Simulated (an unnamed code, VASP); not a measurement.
**SiO2 in VASP and in the unnamed code**

```
Si O
1.0
     2.68658   -0.00055   -0.04440
    -1.34270    2.32720    0.03224
    -1.18753   -0.81603    9.19433
Si O
2 4
Direct
  0.83283 0.41644 0.24932
  0.16717 0.58356 0.75068
  0.43315 0.71649 0.14961
  0.23254 0.11640 0.34908
  0.56685 0.28351 0.85039
  0.76746 0.88360 0.65092
```

Alike in both runs: functional PBE; dispersion D3(BJ); k mesh 10 × 10 × 4; no spin polarisation.

The unnamed code relaxed the structure, and its values are those at the end. VASP's run is a single point on that final structure, the one shown.

|  | VASP | unnamed code |
| --- | --- | --- |
| version | VASP 6.6.1 | unnamed code |
| potentials or method | VASP PAW PBE potentials, release 64 (Si, O) | scalar-relativistic, plane waves, PAW |
| plane-wave cutoff (eV) | 600 | 420 |
| occupations | gaussian, width 0.01 eV | fixed |
| valence electrons in the cell | 32 | 32 |

VASP gave:

- gap on the k mesh at the Fermi level (eV): 6.13
- least direct gap on the mesh (eV): 6.39
- pressure (GPa): 0.2
- rms of the force components (eV/Å): 0.005

Q: Estimate the unnamed code's values.

A: gap on the k mesh at the Fermi level (eV): 6.15; least direct gap on the mesh (eV): 6.40; pressure (GPa): 0.0; rms of the force components (eV/Å): 0.000.

Time and hardware:

- unnamed code: 71 s of wall time on 1 thread of an Intel Xeon 6975P-C (Granite Rapids), started by `dft run input.yaml --threads 1 --pin off --max-ram 2560MiB --backend cpu --events-out ev --progress --plain --runs-dir out`.

Each time is that of a single run on a host shared with other jobs, which can slow it. The unnamed code's time covers its whole relaxation, of 10 steps. The unnamed code was a development build.
